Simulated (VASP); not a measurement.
Crystal: Al.

```
Al
1.0
     0.00000    2.02000    2.02000
     2.02000    0.00000    2.02000
     2.02000    2.02000    0.00000
Al
1
Direct
  0.00000 0.00000 0.00000
```

Base run:

- Program: VASP 6.6.1
- Functional: PBE
- Potentials or basis: VASP PAW PBE potentials, release 64 (Al)
- Cutoff: 500 eV
- k mesh: 16 × 16 × 16
- Occupations: gaussian, width 0.05 eV
- Spin: no spin polarisation

Its results: band gap on the k mesh zero (an odd number of electrons rules out a gap without spin polarisation); pressure 0.0 GPa.

Task: The run is repeated on the same cell with these changes: functional from PBE to PBEsol. What comes out?

Result: Band gap on the k mesh zero (an odd number of electrons rules out a gap without spin polarisation); pressure -1.5 GPa.

PBEsol binds more tightly than PBE, so the same cell stands under less pressure.

Caveats: the PAW data sets were made with another functional, which shifts forces and pressure a little (at least some runs).

Wall-clock times: PBE single point, 8 s; PBEsol single point, 9.9 s. They ran on one MPI rank of Intel Xeon 8481C. Launch command: `mpirun -np 1 vasp_std > vasp.out`. This isn't a like-for-like benchmark. The hosts were shared, so the times are rough.
